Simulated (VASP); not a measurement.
# Mn (P6_3/mmc) in VASP: notebook

Mn is run at these levels: PBE, PBE+U; tasks: single point.

Everything below comes from runs of VASP 6.6.1. Logs are shortened: lines on timing, memory, paths and dates and some standing lists are left out, and cuts for length are marked.

## Step 1: The cell of the first run

It takes space group P6_3/mmc (No. 194, hexagonal). The conventional cell has a = 2.463 Å, b = 2.463 Å, c = 4.645 Å, α = 90.00°, β = 90.00°, γ = 120.00°. Mn (site symmetry -6m2) has 12 Mn at 2.46 to 2.72 Å within 3.3 Å.

## Step 2: Single point, PBE

File INCAR:

```
ALGO     = Normal         # electronic algorithm
EDIFF    = 1E-6           # SCF threshold, eV
ENCUT    = 520            # plane-wave cutoff, eV
GGA      = PE             # functional
ISIF     = 2              # what is computed and relaxed
ISMEAR   = -5             # smearing method
LASPH    = True           # aspherical terms in the spheres
LCHARG   = False          # write CHGCAR
LREAL    = False          # projectors in reciprocal space
LWAVE    = False          # write WAVECAR
NBANDS   = 20             # bands
NELM     = 80             # most SCF steps
PREC     = Accurate       # precision mode
SIGMA    = 0.1            # smearing width, eV
```

File KPOINTS:

```
k-points
0
Gamma
  8 8 4
```

File POSCAR:

```
Mn
1.0
    1.2314460000      2.1329270000      0.0000000000
   -1.2314460000      2.1329270000      0.0000000000
    0.0000000000      0.0000000000      4.6447100000
Mn
2
Direct
    0.3333300000      0.3333400000      0.2500000000
    0.6666600000      0.6666700000      0.7500000000
```

Potentials or basis: VASP PAW PBE potentials, release 64 (Mn_pv).

Run with:

```sh
cat potpaw_PBE.64/Mn_pv/POTCAR > POTCAR
mpirun -np 1 vasp_std > vasp.out
```

OUTCAR:

```text
EDIFF = 1E-6
   ENCUT = 520
   GGA = PE
   ISIF = 2
   ISMEAR = -5
   LASPH = True
   LREAL = False
   NELM = 80
   PREC = Accurate

 ion  position               nearest neighbor table
   1  0.333  0.333  0.250-   2 2.72   2 2.72   2 2.72   2 2.72   2 2.72   2 2.72
   2  0.667  0.667  0.750-   1 2.72   1 2.72   1 2.72   1 2.72   1 2.72   1 2.72

  LATTYP: Found a hexagonal cell.
 ALAT       =     2.4628919664
 C/A-ratio  =     1.8858764669

  Lattice vectors:

 A1 = (   1.2314460000,  -2.1329270000,   0.0000000000)
 A2 = (   1.2314460000,   2.1329270000,   0.0000000000)
 A3 = (   0.0000000000,   0.0000000000,   4.6447100000)

Analysis of symmetry for initial positions (statically):
=====================================================================
 Subroutine PRICEL returns:
 Original cell was already a primitive cell.

 Routine SETGRP: Setting up the symmetry group for a
 hexagonal supercell.

 Subroutine GETGRP returns: Found  8 space group operations
 (whereof  2 operations were pure point group operations)
 out of a pool of 24 trial point group operations.

The static configuration has the point symmetry C_2 .
 The point group associated with its full space group is D_2h.

Analysis of symmetry for dynamics (positions and initial velocities):
=====================================================================
 Subroutine PRICEL returns:
 Original cell was already a primitive cell.

 Routine SETGRP: Setting up the symmetry group for a
 hexagonal supercell.

 Subroutine GETGRP returns: Found  8 space group operations
 (whereof  2 operations were pure point group operations)
 out of a pool of 24 trial point group operations.

The dynamic configuration has the point symmetry C_2 .
 The point group associated with its full space group is D_2h.

 Subroutine INISYM returns: Found  8 space group operations
 (whereof  2 operations are pure point group operations),
 and found     1 'primitive' translations

----------------------------------------------------------------------------------------

                                     Primitive cell

  volume of cell :      24.3994

  direct lattice vectors                    reciprocal lattice vectors
     1.231446000  2.132927000  0.000000000     0.406026736  0.234419650  0.000000000
    -1.231446000  2.132927000  0.000000000    -0.406026736  0.234419650  0.000000000
     0.000000000  0.000000000  4.644710000     0.000000000  0.000000000  0.215298695

  length of vectors
     2.462891966  2.462891966  4.644710000     0.468839293  0.468839293  0.215298695

  position of ions in fractional coordinates (direct lattice)
     0.333330000  0.333340000  0.250000000
     0.666660000  0.666670000  0.750000000

  ion indices of the primitive-cell ions
   primitive index   ion index
                 1           1
                 2           2

----------------------------------------------------------------------------------------

 KPOINTS: k-points

Automatic generation of k-mesh.
 Grid dimensions read from file:
 generate k-points for:    8    8    4

 Generating k-lattice:

  Cartesian coordinates                     Fractional coordinates (reciprocal lattice)
     0.050753342  0.029302456  0.000000000     0.125000000  0.000000000  0.000000000
    -0.050753342  0.029302456  0.000000000     0.000000000  0.125000000  0.000000000
     0.000000000  0.000000000  0.053824674     0.000000000  0.000000000  0.250000000

  Length of vectors
     0.058604912  0.058604912  0.053824674

  Shift w.r.t. Gamma in fractional coordinates (k-lattice)
     0.000000000  0.000000000  0.000000000

 TETIRR: Found    384 inequivalent tetrahedra from     1536

 Subroutine IBZKPT returns following result:
 ===========================================

 Found     63 irreducible k-points:

 Following reciprocal coordinates:
            Coordinates               Weight
  0.000000  0.000000  0.000000      1.000000
  0.125000 -0.000000  0.000000      4.000000
  0.125000  0.125000  0.000000      2.000000
  0.250000 -0.000000  0.000000      4.000000
  0.250000  0.250000  0.000000      2.000000
  0.375000 -0.000000  0.000000      4.000000
[... 16 lines left out ...]
  0.125000 -0.000000  0.250000      8.000000
  0.125000  0.125000  0.250000      4.000000
 [... further k-points ...]
   k-points           NKPTS =     63   k-points in BZ     NKDIM =     63   number of bands    NBANDS=     20
   number of dos      NEDOS =    301   number of ions     NIONS =      2
   total plane-waves  NPLWV =  11664
   dimension x,y,z NGX =    18 NGY =   18 NGZ =   36
   dimension x,y,z NGXF=    36 NGYF=   36 NGZF=   72
   ions per type =               2
   NGX,Y,Z   is equivalent  to a cutoff of  12.15, 12.15, 12.89 a.u.
   NGXF,Y,Z  is equivalent  to a cutoff of  24.30, 24.30, 25.77 a.u.
 SYSTEM =  unknown system
   PREC   = accura    normal or accurate (medium, high low for compatibility)
   ISTART =      0    job   : 0-new  1-cont  2-samecut
   ICHARG =      2    charge: 1-file 2-atom 10-const
   ISPIN  =      1    spin polarized calculation?
   LNONCOLLINEAR =      F non collinear calculations
   LSORBIT =      F    spin-orbit coupling
   LASPH  =      T    aspherical Exc in radial PAW
   ENCUT  =  520.0 eV  38.22 Ry    6.18 a.u.   4.58  4.58  8.64*2*pi/ulx,y,z
   NELM   =     80;   NELMIN=  2; NELMDL= -5     # of ELM steps
   EDIFF  = 0.1E-05   stopping-criterion for ELM
   LREAL  =      F    real-space projection
[... 7 lines left out ...]
   TEBEG  =    0.0;   TEEND  =   0.0 temperature during run
   PSTRESS=    0.0 pullay stress
   NELECT =      26.0000    total number of electrons
   NUPDOWN=      -1.0000    fix difference up-down
   EMIN   =  10.00;   EMAX   =-10.00  energy-range for DOS
   EFERMI =   0.00;   METHOD = LEGACY
   ISMEAR =    -5;   SIGMA  =   0.10  broadening in eV -4-tet -1-fermi 0-gaus
   EFERMI_NEDOS =   21; number of points for ismear=-14 and -15
   IALGO  =     38    algorithm
   IMIX   =      4    mixing-type and parameters
     AMIX     =   0.40;   BMIX     =  1.00
     AMIX_MAG =   1.60;   BMIX_MAG =  1.00
  volume/ion in A,a.u.               =      12.20        82.33
  Fermi-wavevector in a.u.,A,eV,Ry     =   1.672140  3.159886 38.042598  2.796052
  Thomas-Fermi vector in A             =   2.757339
   LORBIT       =      0    0 simple, 1 ext, 2 COOP (PROOUT), +10 PAW based schemes
   GGA     = PE    functional components
   LHFCALC =     F    Hartree Fock is set to
   AEXX    =    0.0000 exact exchange contribution
   IVDW    =     0    specifies the selected vdW correction
   LEPSILON=     F    determine dielectric tensor
   LRPA    =     F    only Hartree local field effects (RPA)
 non-spin polarized calculation
 Fermi weights with tetrahedron method with Bloechl corrections
  energy-cutoff  :      520.00
  volume of cell :       24.40
 maximum number of plane-waves:       668
   NGX =  9   NGY =  9   NGZ = 17

 number of electron      26.0000007 magnetization

 Free energy of the ion-electron system (eV)
  ---------------------------------------------------
  ext. energy  EPLUGINS =         0.00000000
  ---------------------------------------------------
  free energy    TOTEN  =       -17.30385969 eV

  energy without entropy =      -17.30385969  energy(sigma->0) =      -17.30385969

 E-fermi :   8.8372     XC(G=0): -13.2539

 val. band max:        9.1063539696   @ k =   0.5000  -0.0000   0.5000
 cond. band min:       8.8700935935   @ k =  -0.1250   0.1250   0.2500
 fundamental gap:     -0.2362603762
 Fermi energy:         8.8371727094

 k-point     1 :       0.0000    0.0000    0.0000
  band No.  band energies     occupation
      1     -39.4306      2.00000
      2     -39.1050      2.00000
      3     -38.8506      2.00000
      4     -38.8499      2.00000
      5     -38.8230      2.00000
      6     -38.8224      2.00000
[... 12 lines left out ...]
     19      14.7170      0.00000
     20      27.6749      0.00000

 k-point     2 :       0.1250   -0.0000    0.0000
  band No.  band energies     occupation
      1     -39.4064      2.00000
      2     -39.1035      2.00000
      3     -38.9394      2.00000
      4     -38.9125      2.00000
      5     -38.8729      2.00000
      6     -38.8409      2.00000
[... 12 lines left out ...]
     19      14.7667      0.00000
     20      28.4735      0.00000

 k-point     3 :       0.1250    0.1250    0.0000
  band No.  band energies     occupation
      1     -39.4064      2.00000
      2     -39.1035      2.00000
      3     -38.9389      2.00000
      4     -38.9120      2.00000
      5     -38.8734      2.00000
      6     -38.8414      2.00000
[... 12 lines left out ...]
     19      14.7667      0.00000
     20      28.4797      0.00000

 k-point     4 :       0.2500   -0.0000    0.0000
  band No.  band energies     occupation
      1     -39.3440      2.00000
      2     -39.1538      2.00000
      3     -39.1238      2.00000
      4     -39.1037      2.00000
      5     -38.9269      2.00000
      6     -38.8860      2.00000
[... 12 lines left out ...]
     19      15.0207      0.00000
     20      23.4015      0.00000

 k-point     5 :       0.2500    0.2500    0.0000
  band No.  band energies     occupation
      1     -39.3440      2.00000
      2     -39.1533      2.00000
      3     -39.1233      2.00000
      4     -39.1037      2.00000
      5     -38.9274      2.00000
      6     -38.8865      2.00000
[... 12 lines left out ...]
     19      15.0207      0.00000
     20      23.4015      0.00000
[... 353 lines left out ...]
      6     -39.1415      2.00000
[... 12 lines left out ...]
     19      18.5141      0.00000
     20      20.2208      0.00000

 k-point    22 :       0.0000    0.0000    0.2500
  band No.  band energies     occupation
      1     -39.3836      2.00000
      2     -39.1533      2.00000
      3     -38.8465      2.00000
      4     -38.8458      2.00000
      5     -38.8271      2.00000
      6     -38.8264      2.00000
[... 12 lines left out ...]
     19      16.6382      0.00000
     20      24.9338      0.00000

 k-point    23 :       0.1250   -0.0000    0.2500
  band No.  band energies     occupation
      1     -39.3637      2.00000
      2     -39.1505      2.00000
      3     -38.9343      2.00000
      4     -38.9144      2.00000
      5     -38.8682      2.00000
      6     -38.8456      2.00000
[... 12 lines left out ...]
     19      16.9499      0.00000
     20      25.5324      0.00000

 k-point    24 :       0.1250    0.1250    0.2500
  band No.  band energies     occupation
      1     -39.3637      2.00000
      2     -39.1505      2.00000
      3     -38.9338      2.00000
      4     -38.9139      2.00000
      5     -38.8687      2.00000
      6     -38.8461      2.00000
[... 12 lines left out ...]
     19      16.9499      0.00000
     20      25.5324      0.00000

 [... further k-points ...]

------------------------ aborting loop because EDIFF is reached ----------------------------------------

  FORCE on cell =-STRESS in cart. coord.  units (eV):
  Direction    XX          YY          ZZ          XY          YZ          ZX
  --------------------------------------------------------------------------------------
  -------------------------------------------------------------------------------------
  Total       -1.4715570     -1.4628306     -7.3780542     -0.0000000      0.0000000      0.0000000
  in kB      -96.6290528    -96.0560318   -484.4762142     -0.0000000      0.0000000      0.0000000
  external PRESSURE =    -225.7204330 kB  Pullay stress =       0.0000000 kB

 VOLUME and BASIS-vectors are now :
 -----------------------------------------------------------------------------
  energy-cutoff  :      520.00
  volume of cell :       24.40
      direct lattice vectors                 reciprocal lattice vectors
     1.231446000  2.132927000  0.000000000     0.406026736  0.234419650  0.000000000
    -1.231446000  2.132927000  0.000000000    -0.406026736  0.234419650  0.000000000
     0.000000000  0.000000000  4.644710000     0.000000000  0.000000000  0.215298695

 POSITION                                       TOTAL-FORCE (eV/Angst)
 -----------------------------------------------------------------------------------
     -0.00001      1.42196      1.16118         0.000000     -0.000400      0.000000
     -0.00001      2.84390      3.48353         0.000000      0.000400      0.000000
 -----------------------------------------------------------------------------------
    total drift:                               -0.000000      0.000000     -0.000000

  FREE ENERGIE OF THE ION-ELECTRON SYSTEM (eV)
  ---------------------------------------------------
  free  energy   TOTEN  =       -17.3038596942 eV

  energy  without entropy=      -17.3038596942  energy(sigma->0) =      -17.30385969
```

Wall time 28 s (1 thread of AMD EPYC 7R43 (Zen 3), shared host); peak memory 0.11 GiB.

What came out:

```
Free energy            : -17.3039 eV
Pressure               : -22.6 GPa
Band gap on the k mesh : zero (band 13 reaches 9.44 eV, above the bottom of band 14 at 8.03 eV)
```

Stress tensor (GPa, compression positive):
```
 -9.66   0.00   0.00
  0.00  -9.61   0.00
  0.00   0.00 -48.45
```

Levels at points of the mesh, in eV from the Fermi level:
```tsv
k point	band 11	band 12	band 13	band 14	band 15	band 16
(0.00, 0.00, 0.00)	-0.84	-0.84	-0.64	-0.64	0.47	0.47
(0.50, 0.00, 0.00)	-0.91	-0.80	-0.47	1.14	1.88	1.94
(0.50, 0.50, 0.00)	-0.91	-0.80	-0.47	1.14	1.88	1.94
(0.00, 0.00, 0.50)	-0.80	-0.80	-0.80	-0.80	0.90	0.90
(0.50, 0.00, 0.50)	0.27	0.27	0.59	0.59	1.91	1.91
(0.50, 0.50, 0.50)	0.27	0.27	0.59	0.59	1.91	1.91
```

Caveat: the k points lie up to 0.37 Å⁻¹ apart; the run has no spin polarisation; tetrahedron occupations give inexact forces and stress in metals. Spin polarisation is off, so any magnetic state and its effect on volume and gap are missing.

(Part 1 of 2 ends here.)
